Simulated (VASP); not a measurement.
A run of VASP 6.6.1 is set up as follows.

INCAR

```
PREC = Accurate
ENCUT = 500
EDIFF = 1E-6
ISMEAR = -1
SIGMA = 0.05
LREAL = False
LASPH = True
NELM = 120
ALGO = Normal
ISIF = 2
LWAVE = False
LCHARG = False
GGA = PE
IVDW = 12
NBANDS = 11
GGA_COMPAT = False
```

KPOINTS

```
regular mesh
0
Gamma
  8 8 8
```

Contents of POSCAR:

```
AlAs
1.0
    0.0000000000      2.8114034545      2.8114034545
    2.8114034545      0.0000000000      2.8114034545
    2.8114034545      2.8114034545      0.0000000000
As Al
1 1
Direct
    0.7500000000      0.7500000000      0.7500000000
    0.0000000000      0.0000000000      0.0000000000
```

Potentials or basis: VASP PAW PBE potentials, release 64 (As, Al).

Launch:

```sh
$ cat potpaw_PBE.64/As/POTCAR potpaw_PBE.64/Al/POTCAR > POTCAR
$ mpirun -np 1 vasp_std > vasp.out
```

Problem. What does it give for the dispersion energy per atom?

Solution. -0.324 eV.

Problem. Predict the pressure.

Solution. 1.9 GPa.

Timing: the PBE+D3(BJ) single point behind this (2 atoms in its input) took 17 s of wall time on one MPI rank of Intel Xeon Platinum 8488C (Sapphire Rapids). The host was shared with other jobs, which can slow a run.
